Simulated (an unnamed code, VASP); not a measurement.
La in VASP and in the unnamed code

```
La
1.0
     3.77000    0.00000    0.00000
    -1.88500    3.26492    0.00000
     0.00000    0.00000   12.15900
La
4
Cartesian
  1.8850 1.0883 3.0398
  0.0000 2.1766 9.1193
  0.0000 0.0000 6.0795
  0.0000 0.0000 0.0000
```

Alike in both runs: task relaxation of cell and atoms; functional PBEsol; k mesh 8 × 8 × 3; occupations fermi-dirac, width 0.05 eV; no spin polarisation.

|  | VASP | unnamed code |
| --- | --- | --- |
| version | VASP 6.6.1 | unnamed code |
| potentials or method | VASP PAW PBE potentials, release 64 (La) | unnamed-code PAW |
| plane-wave cutoff (eV) | 600 | 420 |
| valence electrons in the cell | 44 | 44 |

|  | VASP | unnamed code | unnamed code less VASP |
| --- | --- | --- | --- |
| gap on the k mesh at the Fermi level, each at its own relaxed structure (eV) | none | none | - |
| relaxed volume (Å³/atom) | 34.05 | 33.98 | -0.067 |
| relaxed length of the cell vector where the two differ most in proportion (Å) | 11.762 | 11.744 | -0.0178 |

VASP's potentials were made for PBE, not for PBEsol. A gap of «none» marks a metal or a gap that the smearing closes.

Neither program's run includes spin-orbit coupling. Noted on the unnamed code's run: the plane-wave basis is chosen anew once the cell has moved, so the energies of steps on either side of that aren't comparable.

Run times:

|  | VASP | unnamed code |
| --- | --- | --- |
| wall time | not given | 15 s |
| run on | 1 core | 2 threads |
| processor | Intel Xeon Platinum 8375C (Ice Lake) | Arm Neoverse V2 |
| launch command | `mpirun -np 1 vasp_std > vasp.out` | `dft run input.yaml --threads 2 --pin off --max-ram 5632MiB --backend cpu --events-out ev --progress --plain --runs-dir out` |

Each run was timed once on a shared host, so it is rough. The unnamed code's time covers its whole relaxation, of 5 steps. The unnamed code was a development build.
